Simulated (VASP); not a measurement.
# Ca: equation of state with PBEsol

Ca:

```
Ca
1.0
    -2.24000    2.24000    2.24000
     2.24000   -2.24000    2.24000
     2.24000    2.24000   -2.24000
Ca
1
Direct
  0.00000 0.00000 0.00000
```

This isn't the form of Ca at room conditions, which is fcc.

- Program: VASP 6.6.1
- Task: equation of state
- Functional: PBEsol
- Potentials or basis: VASP PAW PBE potentials, release 64 (Ca_sv_GW)
- Cutoff: 450 eV
- k mesh: 10 × 10 × 10
- Occupations: methfessel-paxton, width 0.1 eV
- Spin: no spin polarisation
- Tolerance level: standard
- Purpose: choice of potentials
- Eos scales: [0.91, 0.94, 0.97, 1.0, 1.03, 1.06, 1.09]
- Further INCAR settings: ALGO = Normal; EDIFF = 1e-07; NSW = 0

- Equilibrium volume: 40.34 Å³/atom (rough: see the caveat)
- Bulk modulus: 16.3 GPa (rough)

Energy against volume, from the lowest point:
| volume (Å³/atom) | energy (meV/atom) |
| --- | --- |
| 40.912 | 0.00 |
| 42.260 | 4.08 |
| 43.609 | 11.95 |
| 44.958 | 23.40 |
| 46.306 | 38.01 |
| 47.655 | 55.46 |
| 49.004 | 75.27 |

It took 2 min on 1 thread of Intel(R) Xeon(R) Platinum 8259CL CPU @ 2.50GHz (Skylake/Cascade Lake), with other jobs on the host, peak memory 0.16 GiB.

Caveat: the fit is doubtful: noisy points or a state that changes with volume; the minimum lies near or beyond the end of the volumes run; the PAW data sets were made with another functional, which shifts forces and pressure a little.
